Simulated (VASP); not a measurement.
# AlCo (NiAs type) (P6_3/mmc) in VASP: single point with PBE

Aim: the single point of AlCo (NiAs type) with PBE.

All numbers are computed with VASP 6.6.1; they aren't measurements. Logs are shortened: lines on timing, memory, paths and dates and some standing lists are left out, and cuts for length are marked.

### 1 The cell of the first run

Symmetry: P6_3/mmc, No. 194, hexagonal system. The conventional cell has a = 2.729 Å, b = 2.729 Å, c = 7.583 Å, α = 90.00°, β = 90.00°, γ = 120.00°. Within 3.3 Å of Co (site symmetry -3m) lie 6 Al at 2.47 Å and 6 Co at 2.73 Å. Within 3.3 Å of Al (site symmetry -6m2) lie 6 Co at 2.47 Å and 6 Al at 2.73 Å.

### 2 Single point, PBE

Input file INCAR:

```
SYSTEM = AlCo
ALGO = Normal
EDIFF = 1E-6
ENCUT = 690
GGA = PE
GGA_COMPAT = .FALSE.
ISIF = 2
ISMEAR = -1
LASPH = .TRUE.
LCHARG = .FALSE.
LREAL = .FALSE.
LWAVE = .FALSE.
NBANDS = 28
NELM = 120
PREC = Accurate
SIGMA = 0.1
```

Input file KPOINTS:

```
k-points
0
G
  10 10 6
  0 0 0
```

Input file POSCAR:

```
AlCo
1.0
    2.7289467686      0.0000000000      0.0000000000
   -1.3644733843      2.3633372272      0.0000000000
    0.0000000000      0.0000000000      7.5833341311
Co Al
2 2
Direct
    0.0000000000      0.0000000000      0.0000000000
    0.0000000000      0.0000000000      0.5000000000
    0.3333333333      0.6666666667      0.2500000000
    0.6666666667      0.3333333333      0.7500000000
```

Potentials or basis: VASP PAW PBE potentials, release 64 (Co_sv, Al).

On the command line:

```bash
cat potpaw_PBE.64/Co_sv/POTCAR potpaw_PBE.64/Al/POTCAR > POTCAR
mpirun -np 1 vasp_std > vasp.out
```

OUTCAR:

```text
SYSTEM = AlCo
   EDIFF = 1E-6
   ENCUT = 690
   GGA = PE
   ISIF = 2
   ISMEAR = -1
   LASPH = .TRUE.
   LREAL = .FALSE.
   NELM = 120
   PREC = Accurate

 ion  position               nearest neighbor table
   1  0.000  0.000  0.000-   3 2.47   4 2.47   4 2.47   3 2.47   4 2.47   3 2.47
   2  0.000  0.000  0.500-   3 2.47   4 2.47   4 2.47   3 2.47   4 2.47   3 2.47
   3  0.333  0.667  0.250-   1 2.47   2 2.47   1 2.47   2 2.47   1 2.47   2 2.47
   4  0.667  0.333  0.750-   1 2.47   2 2.47   1 2.47   2 2.47   1 2.47   2 2.47

  LATTYP: Found a hexagonal cell.
 ALAT       =     2.7289467686
 C/A-ratio  =     2.7788501477

  Lattice vectors:

 A1 = (   2.7289467686,   0.0000000000,   0.0000000000)
 A2 = (  -1.3644733843,   2.3633372272,   0.0000000000)
 A3 = (   0.0000000000,   0.0000000000,   7.5833341311)

Analysis of symmetry for initial positions (statically):
=====================================================================
 Subroutine PRICEL returns:
 Original cell was already a primitive cell.

 Routine SETGRP: Setting up the symmetry group for a
 hexagonal supercell.

 Subroutine GETGRP returns: Found 24 space group operations
 (whereof 12 operations were pure point group operations)
 out of a pool of 24 trial point group operations.

The static configuration has the point symmetry D_3d.
 The point group associated with its full space group is D_6h.

Analysis of symmetry for dynamics (positions and initial velocities):
=====================================================================
 Subroutine PRICEL returns:
 Original cell was already a primitive cell.

 Routine SETGRP: Setting up the symmetry group for a
 hexagonal supercell.

 Subroutine GETGRP returns: Found 24 space group operations
 (whereof 12 operations were pure point group operations)
 out of a pool of 24 trial point group operations.

The dynamic configuration has the point symmetry D_3d.
 The point group associated with its full space group is D_6h.

 Subroutine INISYM returns: Found 24 space group operations
 (whereof 12 operations are pure point group operations),
 and found     1 'primitive' translations

----------------------------------------------------------------------------------------

                                     Primitive cell

  volume of cell :      48.9081

  direct lattice vectors                    reciprocal lattice vectors
     2.728946769  0.000000000  0.000000000     0.366441739  0.211565237  0.000000000
    -1.364473384  2.363337227  0.000000000     0.000000000  0.423130474  0.000000000
     0.000000000  0.000000000  7.583334131     0.000000000  0.000000000  0.131868118

  length of vectors
     2.728946769  2.728946769  7.583334131     0.423130474  0.423130474  0.131868118

  position of ions in fractional coordinates (direct lattice)
     0.000000000  0.000000000  0.000000000
     0.000000000  0.000000000  0.500000000
     0.333333333  0.666666667  0.250000000
     0.666666667  0.333333333  0.750000000

  ion indices of the primitive-cell ions
   primitive index   ion index
                 1           1
                 2           2
                 3           3
                 4           4

----------------------------------------------------------------------------------------

 KPOINTS: k-points

Automatic generation of k-mesh.
 Grid dimensions read from file:
 generate k-points for:   10   10    6

 Generating k-lattice:

  Cartesian coordinates                     Fractional coordinates (reciprocal lattice)
     0.036644174  0.021156524  0.000000000     0.100000000  0.000000000  0.000000000
     0.000000000  0.042313047  0.000000000     0.000000000  0.100000000  0.000000000
     0.000000000  0.000000000  0.021978020     0.000000000  0.000000000  0.166666667

  Length of vectors
     0.042313047  0.042313047  0.021978020

  Shift w.r.t. Gamma in fractional coordinates (k-lattice)
     0.000000000  0.000000000  0.000000000

 Subroutine IBZKPT returns following result:
 ===========================================

 Found     56 irreducible k-points:

 Following reciprocal coordinates:
            Coordinates               Weight
  0.000000  0.000000  0.000000      1.000000
  0.100000  0.000000  0.000000      6.000000
  0.200000  0.000000  0.000000      6.000000
  0.300000  0.000000  0.000000      6.000000
  0.400000  0.000000  0.000000      6.000000
  0.500000  0.000000  0.000000      3.000000
[... 16 lines left out ...]
  0.300000  0.100000  0.166667     24.000000
  0.400000  0.100000  0.166667     24.000000
 [... further k-points ...]
   k-points           NKPTS =     56   k-points in BZ     NKDIM =     56   number of bands    NBANDS=     28
   number of dos      NEDOS =    301   number of ions     NIONS =      4
   total plane-waves  NPLWV =  40320
   dimension x,y,z NGX =    24 NGY =   24 NGZ =   70
   dimension x,y,z NGXF=    48 NGYF=   48 NGZF=  140
   ions per type =               2   2
   NGX,Y,Z   is equivalent  to a cutoff of  14.62, 14.62, 15.35 a.u.
   NGXF,Y,Z  is equivalent  to a cutoff of  29.24, 29.24, 30.69 a.u.
 SYSTEM =  AlCo
   PREC   = accura    normal or accurate (medium, high low for compatibility)
   ISTART =      0    job   : 0-new  1-cont  2-samecut
   ICHARG =      2    charge: 1-file 2-atom 10-const
   ISPIN  =      1    spin polarized calculation?
   LNONCOLLINEAR =      F non collinear calculations
   LSORBIT =      F    spin-orbit coupling
   LASPH  =      T    aspherical Exc in radial PAW
   ENCUT  =  690.0 eV  50.71 Ry    7.12 a.u.   5.84  5.84 16.24*2*pi/ulx,y,z
   NELM   =    120;   NELMIN=  2; NELMDL= -5     # of ELM steps
   EDIFF  = 0.1E-05   stopping-criterion for ELM
   LREAL  =      F    real-space projection
   EDIFFG = 0.1E-04   stopping-criterion for IOM
   NSW    =      0    number of steps for IOM
   IBRION =     -1    ionic relax: 0-MD 1-quasi-New 2-CG
   NFREE  =      0    steps in history (QN), initial steepest desc. (CG)
   ISIF   =      2    stress and relaxation
   ISYM   =      2    0-nonsym 1-usesym 2-fastsym
   POTIM  = 0.5000    time-step for ionic-motion
   TEBEG  =    0.0;   TEEND  =   0.0 temperature during run
   PSTRESS=    0.0 pullay stress
   NELECT =      40.0000    total number of electrons
   NUPDOWN=      -1.0000    fix difference up-down
   EMIN   =  10.00;   EMAX   =-10.00  energy-range for DOS
   EFERMI =   0.00;   METHOD = LEGACY
   ISMEAR =    -1;   SIGMA  =   0.10  broadening in eV -4-tet -1-fermi 0-gaus
   EFERMI_NEDOS =   21; number of points for ismear=-14 and -15
   IALGO  =     38    algorithm
   IMIX   =      4    mixing-type and parameters
     AMIX     =   0.40;   BMIX     =  1.00
     AMIX_MAG =   1.60;   BMIX_MAG =  1.00
  volume/ion in A,a.u.               =      12.23        82.51
  Fermi-wavevector in a.u.,A,eV,Ry     =   1.530974  2.893122 31.890447  2.343882
  Thomas-Fermi vector in A             =   2.638383
   LORBIT       =      0    0 simple, 1 ext, 2 COOP (PROOUT), +10 PAW based schemes
   GGA     = PE    functional components
   LHFCALC =     F    Hartree Fock is set to
   AEXX    =    0.0000 exact exchange contribution
   IVDW    =     0    specifies the selected vdW correction
   LEPSILON=     F    determine dielectric tensor
   LRPA    =     F    only Hartree local field effects (RPA)
 non-spin polarized calculation
  energy-cutoff  :      690.00
  volume of cell :       48.91
 maximum number of plane-waves:      2038
 NGX is ok and might be reduce to    24
   NGX = 11   NGY = 11   NGZ = 33

 number of electron      40.0000028 magnetization

 Free energy of the ion-electron system (eV)
  ---------------------------------------------------
  ext. energy  EPLUGINS =         0.00000000
  ---------------------------------------------------
  free energy    TOTEN  =       -23.04406864 eV

  energy without entropy =      -22.91180628  energy(sigma->0) =      -22.97793746

 E-fermi :  10.4458     XC(G=0): -12.2152

 val. band max:       10.4408002469   @ k =   0.3000   0.1000   0.0000
 cond. band min:      10.4495919298   @ k =   0.1000   0.0000   0.1667
 fundamental gap:      0.0087916830
 Fermi energy:        10.4458010649

 k-point     1 :       0.0000    0.0000    0.0000
  band No.  band energies     occupation
      1     -84.1289      2.00000
      2     -84.1288      2.00000
      3     -47.4115      2.00000
      4     -47.4115      2.00000
      5     -47.4114      2.00000
      6     -47.4114      2.00000
[... 20 lines left out ...]
     27      24.9747      0.00000
     28      24.9898      0.00000

 k-point     2 :       0.1000    0.0000    0.0000
  band No.  band energies     occupation
      1     -84.1279      2.00000
      2     -84.1278      2.00000
      3     -47.4205      2.00000
      4     -47.4204      2.00000
      5     -47.4138      2.00000
      6     -47.4137      2.00000
[... 20 lines left out ...]
     27      22.3090      0.00000
     28      23.6519      0.00000

 k-point     3 :       0.2000    0.0000    0.0000
  band No.  band energies     occupation
      1     -84.1252      2.00000
      2     -84.1252      2.00000
      3     -47.4439      2.00000
      4     -47.4438      2.00000
      5     -47.4196      2.00000
      6     -47.4195      2.00000
[... 20 lines left out ...]
     27      21.5542      0.00000
     28      21.9507      0.00000

 k-point     4 :       0.3000    0.0000    0.0000
  band No.  band energies     occupation
      1     -84.1219      2.00000
      2     -84.1219      2.00000
      3     -47.4729      2.00000
      4     -47.4725      2.00000
      5     -47.4269      2.00000
      6     -47.4268      2.00000
[... 578 lines left out ...]
     27      19.5045      0.00000
     28      20.4767      0.00000

 k-point    23 :       0.3000    0.1000    0.1667
  band No.  band energies     occupation
      1     -84.1201      2.00000
      2     -84.1201      2.00000
      3     -47.4851      2.00000
      4     -47.4848      2.00000
      5     -47.4347      2.00000
      6     -47.4347      2.00000
[... 20 lines left out ...]
     27      17.3594      0.00000
     28      18.9416      0.00000

 k-point    24 :       0.4000    0.1000    0.1667
  band No.  band energies     occupation
      1     -84.1183      2.00000
      2     -84.1182      2.00000
      3     -47.4999      2.00000
      4     -47.4998      2.00000
      5     -47.4398      2.00000
      6     -47.4398      2.00000
[... 20 lines left out ...]
     27      16.6132      0.00000
     28      18.5734      0.00000

 [... further k-points ...]

------------------------ aborting loop because EDIFF is reached ----------------------------------------

  FORCE on cell =-STRESS in cart. coord.  units (eV):
  Direction    XX          YY          ZZ          XY          YZ          ZX
  --------------------------------------------------------------------------------------
  -------------------------------------------------------------------------------------
  Total       -0.1171284     -0.1171284     -0.1113136      0.0000000     -0.0000000      0.0000000
  in kB       -3.8370016     -3.8370016     -3.6465140      0.0000000     -0.0000000      0.0000000
  external PRESSURE =      -3.7735057 kB  Pullay stress =       0.0000000 kB

 VOLUME and BASIS-vectors are now :
 -----------------------------------------------------------------------------
  energy-cutoff  :      690.00
  volume of cell :       48.91
      direct lattice vectors                 reciprocal lattice vectors
     2.728946769  0.000000000  0.000000000     0.366441739  0.211565237  0.000000000
    -1.364473384  2.363337227  0.000000000     0.000000000  0.423130474  0.000000000
     0.000000000  0.000000000  7.583334131     0.000000000  0.000000000  0.131868118

 POSITION                                       TOTAL-FORCE (eV/Angst)
 -----------------------------------------------------------------------------------
      0.00000      0.00000      0.00000         0.000000      0.000000     -0.000000
      0.00000      0.00000      3.79167         0.000000      0.000000     -0.000000
     -0.00000      1.57556      1.89583        -0.000000      0.000000     -0.000000
      1.36447      0.78778      5.68750         0.000000     -0.000000      0.000000
 -----------------------------------------------------------------------------------
    total drift:                               -0.000000      0.000000      0.000000

  FREE ENERGIE OF THE ION-ELECTRON SYSTEM (eV)
  ---------------------------------------------------
  free  energy   TOTEN  =       -23.0440686421 eV

  energy  without entropy=      -22.9118062765  energy(sigma->0) =      -22.97793746
```

It took 82 s on 1 thread of Intel Xeon Platinum 8259CL at 2.50GHz (Skylake/Cascade Lake), shared host; peak memory 0.24 GiB.

Results:

```yaml
Free_energy: -23.0441 eV
Pressure: -0.4 GPa
Band_gap_on_the_k_mesh: zero (bands 20 and 21 overlap by 1.28 eV)
```

Levels at points of the mesh, in eV from the Fermi level:
```tsv
k point	band 17	band 18	band 19	band 20	band 21	band 22	band 23	band 24
(0.00, 0.00, 0.00)	-1.31	-1.11	-0.63	-0.63	-0.52	-0.52	3.90	10.45
(0.50, 0.00, 0.00)	-1.06	-0.89	-0.84	0.12	0.12	1.26	2.34	3.43
(0.00, 0.00, 0.50)	-1.31	-1.31	-0.58	-0.58	-0.58	-0.58	6.91	6.91
(0.50, 0.00, 0.50)	-0.98	-0.98	0.12	0.12	0.33	0.33	3.76	3.76
```

Caveat: the run has no spin polarisation.
